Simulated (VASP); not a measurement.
Here is a VASP 6.6.1 calculation.

POSCAR

```
LiCl
1.0
    0.0000000000      2.5562025769      2.5562025769
    2.5562025769      0.0000000000      2.5562025769
    2.5562025769      2.5562025769      0.0000000000
Li Cl
1 1
Direct
    0.0000000000      0.0000000000      0.0000000000
    0.5000000000      0.5000000000      0.5000000000
```

File INCAR.step1:

```
SYSTEM = LiCl
  PREC = Accurate
  ENCUT = 830
  ISMEAR = 0
  SIGMA = 0.02
  LREAL = .FALSE.
  LASPH = .TRUE.
  NELM = 120
  NBANDS = 12
  GGA = PE
  ALGO = Normal
  EDIFF = 1E-5
  LWAVE = .TRUE.
  LCHARG = .FALSE.
  GGA_COMPAT = .FALSE.
```

The input INCAR.step2:

```
SYSTEM = LiCl
  PREC = Accurate
  ENCUT = 830
  EDIFF = 1E-6
  ISMEAR = 0
  SIGMA = 0.02
  LREAL = .FALSE.
  LASPH = .TRUE.
  NELM = 120
  ALGO = Normal
  ISIF = 2
  LWAVE = .FALSE.
  LCHARG = .TRUE.
  METAGGA = R2SCAN
  LMIXTAU = .TRUE.
  LELF = .TRUE.
  LVHAR = .TRUE.
  NBANDS = 12
  ISTART = 1
  GGA_COMPAT = .FALSE.
```

Contents of KPOINTS:

```
regular mesh
0
G
  8 8 8
  0 0 0
```

Potentials or basis: VASP PAW PBE potentials, release 64 (Li_sv, Cl).

Command:

```console
$ cat potpaw_PBE.64/Li_sv/POTCAR potpaw_PBE.64/Cl/POTCAR > POTCAR
$ cp INCAR.step1 INCAR
$ mpirun -np 1 vasp_std > vasp.out
$ cp INCAR.step2 INCAR
$ mpirun -np 1 vasp_std > vasp.out
```

**Question.** Estimate the pressure.

**Answer.** -0.5 GPa.

**Question.** What does it give for the band gap on the k mesh?

**Answer.** 7.36 eV.

Caveat: the PAW data sets were made with another functional, which shifts forces and pressure a little. A k mesh can miss the band edges.

Cost: the r2SCAN single point behind this (2 atoms in its input) took 81 s on one MPI rank of Intel Xeon 8481C. The host was shared, so the time is rough.
